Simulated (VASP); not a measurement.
Ti8ClO16: single point with PBE+D3(BJ)

System: Ti8ClO16, a slab with vacuum.

```xyz
25
Lattice="7.5747 0.0000 0.0000 -1.8937 5.1467 0.0000 0.0000 0.0000 23.8679" Properties=species:S:1:pos:R:3 pbc="T T T"
O     0.0000    3.2456    8.0000
O     3.7874    3.2456    8.0000
O     1.8937    1.0207    8.8804
O     5.6811    1.0207    8.8804
O     1.8937    4.6881    9.4658
O     5.6811    4.6881    9.4658
O     0.0000    2.4632   10.3462
O     3.7874    2.4632   10.3462
O    -0.0152    4.6500   11.5285
O     3.7951    4.6425   11.5680
O     1.8918    2.3944   12.4103
O     5.6834    2.3504   12.4280
O     3.7679    0.9358   13.1809
O     0.0181    0.9479   13.2282
O     0.0046    3.9268   13.8776
O     3.8037    3.8643   13.8821
Ti    0.0000    1.3935    8.7329
Ti    3.7874    1.3935    8.7329
Ti    0.0000    4.3153    9.6133
Ti    3.7874    4.3153    9.6133
Ti    0.0078    2.7623   12.4171
Ti    3.7745    2.7542   12.3550
Ti    1.8918    0.4059   13.0619
Ti    5.6811    0.4638   13.1347
Cl    3.7381    5.4523   15.6212
```

```json
{
 "Program": "VASP 6.6.1",
 "Task": "single point",
 "Functional": "PBE",
 "Dispersion": "D3(BJ)",
 "Potentials or basis": "VASP PAW PBE potentials, release 64 (O, Ti_sv, Cl)",
 "Cutoff": "520 eV",
 "k mesh": "2 × 3 × 1",
 "Occupations": "gaussian, width 0.05 eV",
 "Spin": "collinear spin",
 "Starting moments": "[0.0, 0.0, 0.0, 0.0, 0.0, 0.0, 0.0, 0.0, 0.0, 0.0, 0.0, 0.0, 0.0, 0.0, 0.0, 0.0, 0.0, 0.0, 0.0, 0.0, 0.0, 0.0, 0.0, 0.0, 1.0] μB",
 "Dipole correction": "yes",
 "Further INCAR settings": "LREAL = Auto; ALGO = Normal; EDIFF = 1e-07; NBANDS = 122"
}
```

| Item | Value |
| --- | --- |
| Largest force | 4.628 eV/Å |
| Band gap on the k mesh | 0.61 eV |
| Net moment | 1.00 μB per cell |
| Site moments | O +0.00, +0.01, +0.02, -0.00, +0.27 (each value once); Ti -0.00, +0.00, +0.06, -0.02 (each value once); Cl +0.47 μB |
| Valence electrons inside the program's atomic spheres | O 4.94, 5.07, 5.08, 5.02, 5.03, 5.09, 5.06, 5.01, 4.96 (each value once); Ti 10.19, 10.18, 10.27, 10.26, 10.24, 10.40, 10.28 (each value once); Cl 4.99 |
| Dispersion energy per atom | -0.158 eV |
| Ionisation potential of the upper face | 7.46 eV |

Forces on the atoms (eV/Å):
```
O    0.002 -1.579  0.970
O    0.000 -1.587  1.063
O    0.102  0.267 -1.122
O   -0.101  0.193 -1.104
O    0.073  0.347  0.051
O   -0.081  0.283  0.020
O   -0.012 -0.810  0.013
O    0.011 -0.873  0.034
O   -0.011 -0.021 -0.060
O    0.002 -0.002 -0.054
O    0.005  0.010 -0.022
O    0.001  0.034 -0.016
O   -0.002 -0.019  0.010
O    0.008 -0.010  0.014
O   -0.009 -0.033  0.099
O    0.004 -0.031  0.078
Ti   0.030  4.135  2.078
Ti  -0.022  3.802  1.856
Ti  -0.046 -2.315 -2.293
Ti   0.064 -1.851 -1.709
Ti  -0.011 -0.041 -0.026
Ti   0.006 -0.040  0.007
Ti  -0.002  0.084  0.062
Ti  -0.008  0.052  0.034
Cl  -0.003  0.005  0.019
```

Levels at points of the mesh, in eV from the valence-band top:
Spin up:
| k point | band 96 | band 97 | band 98 | band 99 | band 100 | band 101 | band 102 | band 103 | band 104 | band 105 |
| --- | --- | --- | --- | --- | --- | --- | --- | --- | --- | --- |
| (0.00, 0.00, 0.00) | -0.47 | -0.35 | -0.31 | -0.22 | 0.00 | 2.07 | 2.65 | 2.72 | 2.82 | 2.86 |
| (0.50, 0.00, 0.00) | -0.51 | -0.33 | -0.25 | -0.17 | -0.09 | 2.61 | 2.65 | 2.84 | 2.85 | 2.92 |
Spin down:
| k point | band 97 | band 98 | band 99 | band 100 | band 101 | band 102 |
| --- | --- | --- | --- | --- | --- | --- |
| (0.00, 0.00, 0.00) | -0.32 | -0.20 | 0.00 | 0.61 | 2.07 | 2.66 |
| (0.50, 0.00, 0.00) | -0.24 | -0.17 | -0.09 | 0.61 | 2.61 | 2.65 |

Wall time 14 min on 4 MPI ranks on Intel(R) Xeon(R) Platinum 8259CL CPU @ 2.50GHz (Skylake/Cascade Lake), on a shared host, peak memory 0.9 GiB a rank.

Caveat: the k points lie up to 0.44 Å⁻¹ apart.
